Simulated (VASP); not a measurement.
# Pt (Fm-3m) in VASP: notebook

Pt is run at these levels: PBE, r2SCAN; tasks: single point, relaxation of cell and atoms.

Everything below comes from runs of VASP 6.6.1. Logs are shortened: lines on timing, memory, paths and dates and some standing lists are left out, and cuts for length are marked.

### 1 The cell of the first run

Symmetry: Fm-3m, No. 225, cubic system. The conventional cell has a = 3.970 Å, b = 3.970 Å, c = 3.970 Å, α = 90.00°, β = 90.00°, γ = 90.00°. Pt (site symmetry m-3m) has 12 Pt at 2.81 Å within 3.7 Å.

### 2 Single point, PBE

INCAR reads:

```
PREC = Accurate
ENCUT = 500
EDIFF = 1E-6
ISMEAR = -1
SIGMA = 0.02
LREAL = F
LASPH = T
NELM = 120
ALGO = Normal
ISIF = 2
LWAVE = F
LCHARG = F
GGA = PE
NBANDS = 11
GGA_COMPAT = F
```

KPOINTS reads:

```
Automatic mesh
0
Gamma
  10 10 10
```

POSCAR reads:

```
Pt
1.0
    0.0000000000      1.9850677433      1.9850677433
    1.9850677433      0.0000000000      1.9850677433
    1.9850677433      1.9850677433      0.0000000000
Pt
1
Direct
    0.0000000000      0.0000000000      0.0000000000
```

Potentials or basis: VASP PAW PBE potentials, release 64 (Pt).

Command:

```bash
$ cat potpaw_PBE.64/Pt/POTCAR > POTCAR
$ mpirun -np 1 vasp_std > vasp.out
```

OUTCAR:

```text
PREC = Accurate
   ENCUT = 500
   EDIFF = 1E-6
   ISMEAR = -1
   LREAL = F
   LASPH = T
   NELM = 120
   ISIF = 2
   GGA = PE

 ion  position               nearest neighbor table
   1  0.000  0.000  0.000-

  LATTYP: Found a face centered cubic cell.
 ALAT       =     3.9701354866

  Lattice vectors:

 A1 = (   0.0000000000,   1.9850677433,   1.9850677433)
 A2 = (   1.9850677433,   0.0000000000,   1.9850677433)
 A3 = (   1.9850677433,   1.9850677433,   0.0000000000)

Analysis of symmetry for initial positions (statically):
=====================================================================
 Subroutine PRICEL returns:
 Original cell was already a primitive cell.

 Routine SETGRP: Setting up the symmetry group for a
 face centered cubic supercell.

 Subroutine GETGRP returns: Found 48 space group operations
 (whereof 48 operations were pure point group operations)
 out of a pool of 48 trial point group operations.

The static configuration has the point symmetry O_h .

Analysis of symmetry for dynamics (positions and initial velocities):
=====================================================================
 Subroutine PRICEL returns:
 Original cell was already a primitive cell.

 Routine SETGRP: Setting up the symmetry group for a
 face centered cubic supercell.

 Subroutine GETGRP returns: Found 48 space group operations
 (whereof 48 operations were pure point group operations)
 out of a pool of 48 trial point group operations.

The dynamic configuration has the point symmetry O_h .

 Subroutine INISYM returns: Found 48 space group operations
 (whereof 48 operations are pure point group operations),
 and found     1 'primitive' translations

----------------------------------------------------------------------------------------

                                     Primitive cell

  volume of cell :      15.6443

  direct lattice vectors                    reciprocal lattice vectors
     0.000000000  1.985067743  1.985067743    -0.251880573  0.251880573  0.251880573
     1.985067743  0.000000000  1.985067743     0.251880573 -0.251880573  0.251880573
     1.985067743  1.985067743  0.000000000     0.251880573  0.251880573 -0.251880573

  length of vectors
     2.807309725  2.807309725  2.807309725     0.436269949  0.436269949  0.436269949

  position of ions in fractional coordinates (direct lattice)
     0.000000000  0.000000000  0.000000000

  ion indices of the primitive-cell ions
   primitive index   ion index
                 1           1

----------------------------------------------------------------------------------------

 KPOINTS: Automatic mesh

Automatic generation of k-mesh.
 Grid dimensions read from file:
 generate k-points for:   10   10   10

 Generating k-lattice:

  Cartesian coordinates                     Fractional coordinates (reciprocal lattice)
    -0.025188057  0.025188057  0.025188057     0.100000000  0.000000000  0.000000000
     0.025188057 -0.025188057  0.025188057     0.000000000  0.100000000  0.000000000
     0.025188057  0.025188057 -0.025188057     0.000000000  0.000000000  0.100000000

  Length of vectors
     0.043626995  0.043626995  0.043626995

  Shift w.r.t. Gamma in fractional coordinates (k-lattice)
     0.000000000  0.000000000  0.000000000

 Subroutine IBZKPT returns following result:
 ===========================================

 Found     47 irreducible k-points:

 Following reciprocal coordinates:
            Coordinates               Weight
  0.000000  0.000000  0.000000      1.000000
  0.100000  0.000000  0.000000      8.000000
  0.200000  0.000000  0.000000      8.000000
  0.300000  0.000000  0.000000      8.000000
  0.400000  0.000000  0.000000      8.000000
  0.500000  0.000000  0.000000      4.000000
[... 16 lines left out ...]
  0.300000  0.300000  0.000000      6.000000
  0.400000  0.300000  0.000000     24.000000
 [... further k-points ...]
   k-points           NKPTS =     47   k-points in BZ     NKDIM =     47   number of bands    NBANDS=     11
   number of dos      NEDOS =    301   number of ions     NIONS =      1
   total plane-waves  NPLWV =   8000
   dimension x,y,z NGX =    20 NGY =   20 NGZ =   20
   dimension x,y,z NGXF=    40 NGYF=   40 NGZF=   40
   ions per type =               1
   NGX,Y,Z   is equivalent  to a cutoff of  11.84, 11.84, 11.84 a.u.
   NGXF,Y,Z  is equivalent  to a cutoff of  23.69, 23.69, 23.69 a.u.
 SYSTEM =  unknown system
   PREC   = accura    normal or accurate (medium, high low for compatibility)
   ISTART =      0    job   : 0-new  1-cont  2-samecut
   ICHARG =      2    charge: 1-file 2-atom 10-const
   ISPIN  =      1    spin polarized calculation?
   LNONCOLLINEAR =      F non collinear calculations
   LSORBIT =      F    spin-orbit coupling
   LASPH  =      T    aspherical Exc in radial PAW
   ENCUT  =  500.0 eV  36.75 Ry    6.06 a.u.   5.12  5.12  5.12*2*pi/ulx,y,z
   NELM   =    120;   NELMIN=  2; NELMDL= -5     # of ELM steps
   EDIFF  = 0.1E-05   stopping-criterion for ELM
   LREAL  =      F    real-space projection
   EDIFFG = 0.1E-04   stopping-criterion for IOM
   NSW    =      0    number of steps for IOM
   IBRION =     -1    ionic relax: 0-MD 1-quasi-New 2-CG
   NFREE  =      0    steps in history (QN), initial steepest desc. (CG)
   ISIF   =      2    stress and relaxation
   ISYM   =      2    0-nonsym 1-usesym 2-fastsym
   POTIM  = 0.5000    time-step for ionic-motion
   TEBEG  =    0.0;   TEEND  =   0.0 temperature during run
   PSTRESS=    0.0 pullay stress
   NELECT =      10.0000    total number of electrons
   NUPDOWN=      -1.0000    fix difference up-down
   EMIN   =  10.00;   EMAX   =-10.00  energy-range for DOS
   EFERMI =   0.00;   METHOD = LEGACY
   ISMEAR =    -1;   SIGMA  =   0.02  broadening in eV -4-tet -1-fermi 0-gaus
   EFERMI_NEDOS =   21; number of points for ismear=-14 and -15
   IALGO  =     38    algorithm
   IMIX   =      4    mixing-type and parameters
     AMIX     =   0.40;   BMIX     =  1.00
     AMIX_MAG =   1.60;   BMIX_MAG =  1.00
  volume/ion in A,a.u.               =      15.64       105.57
  Fermi-wavevector in a.u.,A,eV,Ry     =   1.410229  2.664946 27.058512  1.988745
  Thomas-Fermi vector in A             =   2.532204
   LORBIT       =      0    0 simple, 1 ext, 2 COOP (PROOUT), +10 PAW based schemes
   GGA     = PE    functional components
   LHFCALC =     F    Hartree Fock is set to
   AEXX    =    0.0000 exact exchange contribution
   IVDW    =     0    specifies the selected vdW correction
   LEPSILON=     F    determine dielectric tensor
   LRPA    =     F    only Hartree local field effects (RPA)
 non-spin polarized calculation
  energy-cutoff  :      500.00
  volume of cell :       15.64
 maximum number of plane-waves:       411
   NGX = 11   NGY = 11   NGZ = 11

 number of electron      10.0000002 magnetization

 Free energy of the ion-electron system (eV)
  ---------------------------------------------------
  ext. energy  EPLUGINS =         0.00000000
  ---------------------------------------------------
  free energy    TOTEN  =        -6.08477005 eV

  energy without entropy =       -6.08365851  energy(sigma->0) =       -6.08421428

 E-fermi :  10.5748     XC(G=0): -13.2716

 val. band max:       10.5679893892   @ k =   0.5000   0.5000   0.0000
 cond. band min:      10.6032094146   @ k =   0.5000   0.0000   0.0000
 fundamental gap:      0.0352200254
 Fermi energy:        10.5748409398

 k-point     1 :       0.0000    0.0000    0.0000
  band No.  band energies     occupation
      1       0.7632      2.00000
      2       7.0043      2.00000
      3       7.0043      2.00000
      4       7.0043      2.00000
      5       9.0310      2.00000
      6       9.0310      2.00000
      7      25.3094      0.00000
      8      30.0673      0.00000
      9      30.0673      0.00000
     10      30.0673      0.00000
     11      35.2778      0.00000

 k-point     2 :       0.1000    0.0000    0.0000
  band No.  band energies     occupation
      1       1.1462      2.00000
      2       6.8485      2.00000
      3       7.1466      2.00000
      4       7.1466      2.00000
      5       8.9605      2.00000
      6       8.9605      2.00000
      7      25.8681      0.00000
      8      28.3049      0.00000
      9      30.6391      0.00000
     10      30.6391      0.00000
     11      36.7118      0.00000

 k-point     3 :       0.2000    0.0000    0.0000
  band No.  band energies     occupation
      1       2.1637      2.00000
      2       6.6137      2.00000
      3       7.3651      2.00000
      4       7.3651      2.00000
      5       8.9928      2.00000
      6       8.9928      2.00000
      7      25.3212      0.00000
      8      26.8989      0.00000
      9      32.1343      0.00000
     10      32.1343      0.00000
     11      34.1954      0.00000

 k-point     4 :       0.3000    0.0000    0.0000
  band No.  band energies     occupation
      1       3.2300      2.00000
      2       7.0402      2.00000
      3       7.2703      2.00000
      4       7.2703      2.00000
      5       9.5386      2.00000
      6       9.5386      2.00000
      7      21.8721      0.00000
      8      26.4025      0.00000
      9      32.3178      0.00000
     10      32.3178      0.00000
     11      34.4623      0.00000
[... 239 lines left out ...]
 k-point    22 :      -0.2000    0.2000    0.0000
  band No.  band energies     occupation
      1       4.0518      2.00000
      2       6.1123      2.00000
      3       7.0471      2.00000
      4       8.1298      2.00000
      5       8.3277      2.00000
      6      10.9564      0.00000
      7      23.0347      0.00000
      8      25.5381      0.00000
      9      28.8008      0.00000
     10      31.1862      0.00000
     11      34.0888      0.00000

 k-point    23 :       0.3000    0.3000    0.0000
  band No.  band energies     occupation
      1       3.9939      2.00000
      2       5.1194      2.00000
      3       8.0396      2.00000
      4       9.1809      2.00000
      5       9.1809      2.00000
      6       9.9944      2.00000
      7      25.8027      0.00000
      8      25.8027      0.00000
      9      26.9156      0.00000
     10      29.2020      0.00000
     11      30.5974      0.00000

 k-point    24 :       0.4000    0.3000    0.0000
  band No.  band energies     occupation
      1       4.3204      2.00000
      2       4.9401      2.00000
      3       8.1195      2.00000
      4       9.3429      2.00000
      5      10.5085      1.93015
      6      10.8130      0.00001
      7      22.3051      0.00000
      8      24.6520      0.00000
      9      25.0089      0.00000
     10      30.0976      0.00000
     11      32.2571      0.00000

 [... further k-points ...]

------------------------ aborting loop because EDIFF is reached ----------------------------------------

  FORCE on cell =-STRESS in cart. coord.  units (eV):
  Direction    XX          YY          ZZ          XY          YZ          ZX
  --------------------------------------------------------------------------------------
  -------------------------------------------------------------------------------------
  Total       -0.0482886     -0.0482886     -0.0482886      0.0000000     -0.0000000      0.0000000
  in kB       -4.9453739     -4.9453739     -4.9453739      0.0000000     -0.0000000      0.0000000
  external PRESSURE =      -4.9453739 kB  Pullay stress =       0.0000000 kB

 VOLUME and BASIS-vectors are now :
 -----------------------------------------------------------------------------
  energy-cutoff  :      500.00
  volume of cell :       15.64
      direct lattice vectors                 reciprocal lattice vectors
     0.000000000  1.985067743  1.985067743    -0.251880573  0.251880573  0.251880573
     1.985067743  0.000000000  1.985067743     0.251880573 -0.251880573  0.251880573
     1.985067743  1.985067743  0.000000000     0.251880573  0.251880573 -0.251880573

 POSITION                                       TOTAL-FORCE (eV/Angst)
 -----------------------------------------------------------------------------------
      0.00000      0.00000      0.00000         0.000000      0.000000      0.000000
 -----------------------------------------------------------------------------------
    total drift:                                0.000000     -0.000000     -0.000000

  FREE ENERGIE OF THE ION-ELECTRON SYSTEM (eV)
  ---------------------------------------------------
  free  energy   TOTEN  =        -6.0847700463 eV

  energy  without entropy=       -6.0836585122  energy(sigma->0) =       -6.08421428
```

It took 4.9 s on 1 thread of Intel Xeon 8481C, shared host; peak memory 0.13 GiB.

What came out:

```yaml
Free_energy: -6.0848 eV
Pressure: -0.5 GPa
Band_gap_on_the_k_mesh: zero (bands 5 and 6 overlap by 2.07 eV)
```

Caveat: spin-orbit coupling is left out, which moves the levels of the heavy elements.

### 3 Single point, r2SCAN

This run uses another cell than the first one, of 15.29 Å³/atom.

POSCAR reads:

```
Pt
1.0
    0.0000000000      1.9699559449      1.9699559449
    1.9699559449      0.0000000000      1.9699559449
    1.9699559449      1.9699559449      0.0000000000
Pt
1
Direct
    0.0000000000      0.0000000000      0.0000000000
```

INCAR.step1 reads:

```
SYSTEM = Pt
PREC     = Accurate       ! precision mode
ENCUT    = 550            ! plane-wave cutoff, eV
ISMEAR   = -1             ! smearing method
SIGMA    = 0.02           ! smearing width, eV
LREAL    = .False.        ! projectors in reciprocal space
LASPH    = .True.         ! aspherical terms in the spheres
NELM     = 120            ! most SCF steps
NBANDS   = 11             ! bands
GGA      = PE             ! functional
ALGO     = Normal         ! electronic algorithm
EDIFF    = 1E-5           ! SCF threshold, eV
LWAVE    = .True.         ! write WAVECAR
LCHARG   = .False.        ! write CHGCAR
GGA_COMPAT= .False.
```

INCAR.step2 reads:

```
SYSTEM = Pt
PREC     = Accurate       ! precision mode
ENCUT    = 550            ! plane-wave cutoff, eV
EDIFF    = 1E-6           ! SCF threshold, eV
ISMEAR   = -1             ! smearing method
SIGMA    = 0.02           ! smearing width, eV
LREAL    = .False.        ! projectors in reciprocal space
LASPH    = .True.         ! aspherical terms in the spheres
NELM     = 120            ! most SCF steps
ALGO     = Normal         ! electronic algorithm
ISIF     = 2              ! what is computed and relaxed
LWAVE    = .False.        ! write WAVECAR
LCHARG   = .True.         ! write CHGCAR
METAGGA  = R2SCAN         ! meta-GGA
LMIXTAU  = .True.       
LELF     = .True.         ! ELF
LVHAR    = .True.       
NBANDS   = 11             ! bands
ISTART   = 1            
GGA_COMPAT= .False.
```

KPOINTS reads:

```
regular mesh
0
Gamma
  12 12 12
  0 0 0
```

Potentials or basis: VASP PAW PBE potentials, release 64 (Pt).

Command:

```bash
$ cat potpaw_PBE.64/Pt/POTCAR > POTCAR
$ cp INCAR.step1 INCAR
$ mpirun -np 1 vasp_std > vasp.out
$ cp INCAR.step2 INCAR
$ mpirun -np 1 vasp_std > vasp.out
```

Wall time 57 s (1 thread of Intel Xeon (Emerald Rapids), shared host); peak memory 0.15 GiB.

Results (log left out):

```
Free energy            : -51.5043 eV
Pressure               : 0.9 GPa
Band gap on the k mesh : zero (bands 5 and 6 overlap by 2.32 eV)
```

Levels at points of the mesh, in eV from the Fermi level:
```tsv
k point	band 2	band 3	band 4	band 5	band 6	band 7	band 8	band 9
(0.00, 0.00, 0.00)	-3.85	-3.85	-3.85	-1.73	-1.73	15.49	20.58	20.58
(0.50, 0.00, 0.00)	-3.94	-3.94	-0.27	0.01	0.01	6.03	15.14	19.84
(0.50, 0.50, 0.00)	-6.73	-0.07	0.50	0.50	1.95	9.17	11.95	11.95
```

Caveat: the PAW data sets were made with another functional, which shifts forces and pressure a little; spin-orbit coupling is left out, which moves the levels of the heavy elements.

### 4 Single point, r2SCAN

This run uses another cell than the first one, of 15.29 Å³/atom.

POSCAR is that of step 3.

INCAR.step1 reads:

```
SYSTEM = Pt
PREC = Accurate
ENCUT = 550
ISMEAR = -1
SIGMA = 0.02
LREAL = .FALSE.
LASPH = .TRUE.
NELM = 120
NBANDS = 11
GGA = PE
ALGO = Normal
EDIFF = 1E-5
LWAVE = .TRUE.
LCHARG = .FALSE.
GGA_COMPAT = .FALSE.
```

INCAR.step2 reads:

```
SYSTEM = Pt
PREC = Accurate
ENCUT = 550
EDIFF = 1E-6
ISMEAR = -1
SIGMA = 0.02
LREAL = .FALSE.
LASPH = .TRUE.
NELM = 120
ALGO = Normal
ISIF = 2
LWAVE = .FALSE.
LCHARG = .TRUE.
METAGGA = R2SCAN
LMIXTAU = .TRUE.
LELF = .TRUE.
LVHAR = .TRUE.
NBANDS = 11
ISTART = 1
GGA_COMPAT = .FALSE.
```

KPOINTS reads:

```
Automatic mesh
0
G
  10 10 10
  0 0 0
```

Command:

```bash
$ cat potpaw_PBE.64/Pt/POTCAR > POTCAR
$ cp INCAR.step1 INCAR
$ mpirun -np 1 vasp_std > vasp.out
$ cp INCAR.step2 INCAR
$ mpirun -np 1 vasp_std > vasp.out
```

Wall time 26 s (1 thread of Intel Xeon 8481C, shared host); peak memory 0.15 GiB.

The run converged. Its results:

| Item | Value |
| --- | --- |
| Free energy | -51.4852 eV |
| Pressure | 0.7 GPa |
| Band gap on the k mesh | zero (bands 5 and 6 overlap by 2.30 eV) |

Levels at points of the mesh, in eV from the Fermi level:
| k point | band 3 | band 4 | band 5 | band 6 | band 7 | band 8 |
| --- | --- | --- | --- | --- | --- | --- |
| (0.00, 0.00, 0.00) | -3.83 | -3.83 | -1.71 | -1.71 | 15.53 | 20.61 |
| (0.50, 0.00, 0.00) | -3.92 | -0.24 | 0.03 | 0.03 | 6.06 | 15.16 |
| (0.50, 0.50, 0.00) | -0.05 | 0.51 | 0.51 | 1.98 | 9.20 | 11.98 |

Caveat: the PAW data sets were made with another functional, which shifts forces and pressure a little; spin-orbit coupling is left out, which moves the levels of the heavy elements.

### 5 Relaxation of cell and atoms, r2SCAN

POSCAR reads:

```
Pt
1.0
    0.0000000000      1.9850677433      1.9850677433
    1.9850677433      0.0000000000      1.9850677433
    1.9850677433      1.9850677433      0.0000000000
Pt
1
Direct
    0.0000000000      0.0000000000      0.0000000000
```

INCAR.step1 reads:

```
PREC = Accurate
ENCUT = 550
ISMEAR = -1
SIGMA = 0.02
LREAL = False
LASPH = True
NELM = 120
GGA = PE
ALGO = Normal
EDIFF = 1E-5
LWAVE = True
LCHARG = False
GGA_COMPAT = False
IBRION = 2
ISIF = 3
EDIFFG = -0.005
NELMIN = 4
NSW = 100
```

INCAR.step2 reads:

```
PREC = Accurate
ENCUT = 550
EDIFF = 1E-7
ISMEAR = -1
SIGMA = 0.02
LREAL = False
LASPH = True
NELM = 120
ALGO = Normal
ISIF = 3
LWAVE = False
LCHARG = False
METAGGA = R2SCAN
LMIXTAU = True
IBRION = 2
NSW = 80
EDIFFG = -0.005
ISTART = 1
GGA_COMPAT = False
NELMIN = 4
```

KPOINTS reads:

```
Automatic mesh
0
Gamma
  10 10 10
```

Command:

```bash
$ cat potpaw_PBE.64/Pt/POTCAR > POTCAR
$ cp INCAR.step1 INCAR
$ mpirun -np 1 vasp_std > vasp.out
$ cp INCAR.step2 INCAR
$ mpirun -np 1 vasp_std > vasp.out
```

Wall time 70 s (1 thread of Intel Xeon 8481C, shared host); peak memory 0.15 GiB.

It converged, with:

* Free energy: -51.4854 eV
* Relaxed volume: 15.33 Å³/atom
* Relaxed cell: a = 2.788 Å, b = 2.788 Å, c = 2.788 Å, α = 60.00°, β = 60.00°, γ = 60.00°
* Space group after relaxing (to 0.1 Å): Fm-3m (No. 225)
* Energy gained by relaxing: 5.3 meV/atom
* Ionic steps: 4
* Pressure after relaxing: 0.0 GPa
* Band gap on the k mesh: zero (bands 5 and 6 overlap by 2.29 eV)

The path:
| step | energy change (eV) | largest force (eV/Å) | pressure (GPa) | volume (Å³) |
| --- | --- | --- | --- | --- |
| 1 | 0.0000 | 0.0000 | -5.24 | 15.64 |
| 2 | 0.0365 | 0.0000 | 17.45 | 14.51 |
| 3 | -0.0053 | 0.0000 | -0.11 | 15.34 |
| 4 | -0.0053 | 0.0000 | 0.02 | 15.33 |

Final structure:
```
Pt
1.0
     0.00000    1.97168    1.97168
     1.97168    0.00000    1.97168
     1.97168    1.97168    0.00000
Pt
1
Direct
  0.00000 0.00000 0.00000
```

Levels at points of the mesh, in eV from the Fermi level:
```tsv
k point	band 1	band 2	band 3	band 4	band 5	band 6	band 7	band 8	band 9
(0.00, 0.00, 0.00)	-10.30	-3.81	-3.81	-3.81	-1.70	-1.70	15.53	20.61	20.61
(0.50, 0.00, 0.00)	-7.40	-3.90	-3.90	-0.23	0.03	0.03	6.04	15.17	19.85
(0.50, 0.50, 0.00)	-7.11	-6.68	-0.06	0.51	0.51	1.99	9.17	11.97	11.97
```

Caveat: the PAW data sets were made with another functional, which shifts forces and pressure a little; spin-orbit coupling is left out, which moves the levels of the heavy elements.

### 6 Overview

| task | level | cell | k mesh | cutoff (eV) | gap on the mesh (eV) | pressure (GPa) |
| --- | --- | --- | --- | --- | --- | --- |
| single point | PBE | a = 2.807 Å, angles 60.0°, 1 atom | 10 × 10 × 10 | 500 | none | -0.5 |
| single point | r2SCAN | a = 2.786 Å, angles 60.0°, 1 atom | 12 × 12 × 12 | 550 | none | 0.9 |
| single point | r2SCAN | a = 2.786 Å, angles 60.0°, 1 atom | 10 × 10 × 10 | 550 | none | 0.7 |
| relaxation of cell and atoms | r2SCAN | relaxed from a = 2.807 Å, angles 60.0°, 1 atom | 10 × 10 × 10 | 550 | none | 0.0 |

Alike in all rows: potentials or basis VASP PAW PBE potentials, release 64 (Pt); no spin polarisation; smearing fermi-dirac 0.02 eV.

Caveats: spin-orbit coupling is left out, which moves the levels of the heavy elements; the PAW data sets were made with another functional, which shifts forces and pressure a little (at least some runs).

Total energies depend on the potentials used, so only differences within one code and one set of settings carry meaning.

The gap in the log of VASP goes by the Fermi energy; the results here count the filled bands.